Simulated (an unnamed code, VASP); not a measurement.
One calculation of CdSe, two programs

```
Cd Se
1.0
     0.00000    2.97575    2.97575
     2.97575    0.00000    2.97575
     2.97575    2.97575    0.00000
Cd Se
1 1
Direct
  0.00000 0.00000 0.00000
  0.25000 0.25000 0.25000
```

Change from the starting cell: hydrostatic strain -3.0%.

Alike in both runs: task single point; functional r2SCAN; k mesh 8 × 8 × 8; occupations fermi-dirac, width 0.02 eV; non-collinear spin, spin-orbit coupling.

```csv
,VASP,unnamed code
version,VASP 6.6.1,unnamed code
potentials or method,"VASP PAW PBE potentials, release 64 (Cd, Se)","plane waves, PAW"
plane-wave cutoff (eV),520,500
valence electrons in the cell,18,36
```

|  | VASP | unnamed code | unnamed code less VASP |
| --- | --- | --- | --- |
| pressure (GPa) | 6.1 | 5.7 | -0.39 |

VASP's potentials were made for PBE, not for r2SCAN. With one functional, cell and mesh, what is left measures potentials, basis and numerics. VASP's potentials hold 18 valence electrons a cell and the unnamed code's 36, so a difference there can come from the potentials and not from the codes.

How long it took:

|  | VASP | unnamed code |
| --- | --- | --- |
| wall time | not given | 13 s |
| run on | 1 core | 2 threads |
| processor | Intel Xeon Platinum 8259CL (Skylake/Cascade Lake) | AMD EPYC 7R13 (Zen 3) |
| GPUs | none | 1 NVIDIA H100 GPU |
| launch command | `mpirun -np 1 vasp_ncl > vasp.out` | not recorded |

Each time is that of a single run on a host shared with other jobs, which can slow it. A time includes anything else that the run computed. The unnamed code was a development build. These times show the scale of the cost.
